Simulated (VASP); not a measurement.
Set up this calculation in VASP 6.6.1, as the native input.

| Quantity | Value |
| --- | --- |
| Task | single point |
| Functional | PBE |
| Potentials or basis | VASP PAW PBE potentials, release 64 (Rb_sv, Pr_3, Sn_d), 4f in core |
| Cutoff | 500 eV |
| k mesh | 12 × 10 × 8 |
| Occupations | gaussian, width 0.1 eV |
| Spin | no spin polarisation |
| Dipole correction | no |
| Further INCAR settings | ALGO = Normal; EDIFF = 1e-06; NBANDS = 24 |

The structure of RbPrSn lies in POSCAR:

```
RbPrSn
1.0
    4.1749920728      0.0000000000      0.0000000000
    0.0000000000      4.8368799310      0.0000000000
    0.0000000000      0.0000000000      6.9901212572
Rb Pr Sn
1 1 1
Direct
    0.0000000000      0.0000000000      0.5000000000
    0.0000000000      0.5000000000      0.0000000000
    0.5000000000      0.0000000000      0.0000000000
```

The cell was generated, and may not be a known phase.

One way to write it, as run:

INCAR

```
PREC = Accurate
ENCUT = 500
EDIFF = 1E-6
ISMEAR = 0
SIGMA = 0.1
LREAL = F
LASPH = T
NELM = 200
ALGO = Normal
ISIF = 2
LWAVE = F
LCHARG = F
GGA = PE
NBANDS = 24
GGA_COMPAT = F
LMAXMIX = 6
```

KPOINTS

```
Automatic mesh
0
Gamma
  12 10 8
```

Potentials or basis: VASP PAW PBE potentials, release 64 (Rb_sv, Pr_3, Sn_d), 4f in core.

Command:

```sh
$ cat potpaw_PBE.64/Rb_sv/POTCAR potpaw_PBE.64/Pr_3/POTCAR potpaw_PBE.64/Sn_d/POTCAR > POTCAR
$ mpirun -np 1 vasp_std > vasp.out
```

Results of the run:

| Quantity | Value |
| --- | --- |
| Pressure | 0.1 GPa |
| Band gap on the k mesh | zero (bands 17 and 18 overlap by 1.21 eV) |

Caveat: spin-orbit coupling is left out, which moves the levels of the heavy elements; the 4f electrons are frozen in the core, so they carry no moment and show no levels.

It took 9.1 min on 1 thread of Intel(R) Xeon(R) Platinum 8259CL CPU @ 2.50GHz (Skylake/Cascade Lake), with other jobs on the host, peak memory 0.79 GiB.
